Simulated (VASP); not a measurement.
Set up this calculation in VASP 6.6.1, as the native input.

* Task: single point
* Functional: PBEsol
* Potentials or basis: VASP PAW PBE potentials, release 64 (S, Mo_sv, Se, W_sv)
* Cutoff: 400 eV
* k mesh: 12 × 12 × 1
* Occupations: gaussian, width 0.04 eV
* Spin: no spin polarisation
* Dipole correction: yes
* Further INCAR settings: ALGO = Normal; EDIFF = 1e-06; NBANDS = 35; NELMDL = -8

The structure of MoWSe2S2 (an interface model) lies in POSCAR:

```
MoWSe2S2
1.0
    3.2348855361      0.0000000000      0.0000000000
   -1.6174427680      2.8014930526      0.0000000000
    0.0000000000      0.0000000000     24.6000000000
S Mo Se W
2 1 2 1
Direct
    0.6666666667      0.3333333333      0.3029729266
    0.0000000000      0.0000000000      0.5664896347
    0.3333333333      0.6666666667      0.3649206367
    0.6666666667      0.3333333333      0.4336385665
    0.0000000000      0.0000000000      0.6976374412
    0.3333333333      0.6666666667      0.6286497373
```

The input as run:

INCAR

```
SYSTEM = MoWSe2S2
ALGO = Normal
DIPOL = 0.5 0.5 0.499
EDIFF = 1E-6
ENCUT = 400
GGA = PS
GGA_COMPAT = .FALSE.
IDIPOL = 3
ISIF = 2
ISMEAR = 0
LASPH = .TRUE.
LCHARG = .FALSE.
LDIPOL = .TRUE.
LREAL = .FALSE.
LWAVE = .FALSE.
NBANDS = 35
NELM = 120
NELMDL = -8
PREC = Accurate
SIGMA = 0.04
```

KPOINTS

```
k-points
0
G
  12 12 1
  0 0 0
```

Potentials or basis: VASP PAW PBE potentials, release 64 (S, Mo_sv, Se, W_sv).

The run is started by

```bash
$ cat potpaw_PBE.64/S/POTCAR potpaw_PBE.64/Mo_sv/POTCAR potpaw_PBE.64/Se/POTCAR potpaw_PBE.64/W_sv/POTCAR > POTCAR
$ mpirun -np 1 vasp_std > vasp.out
```

It gave:

```
Largest force          : 0.165 eV/Å
Band gap on the k mesh : 1.14 eV (least direct gap 1.32 eV)
```

Caveat: the PAW data sets were made with another functional, which shifts forces and pressure a little; spin-orbit coupling is left out, which moves the levels of the heavy elements.

Run time: 4.1 min on 1 thread of Intel Xeon 8481C, on a shared host, peak memory 0.35 GiB.
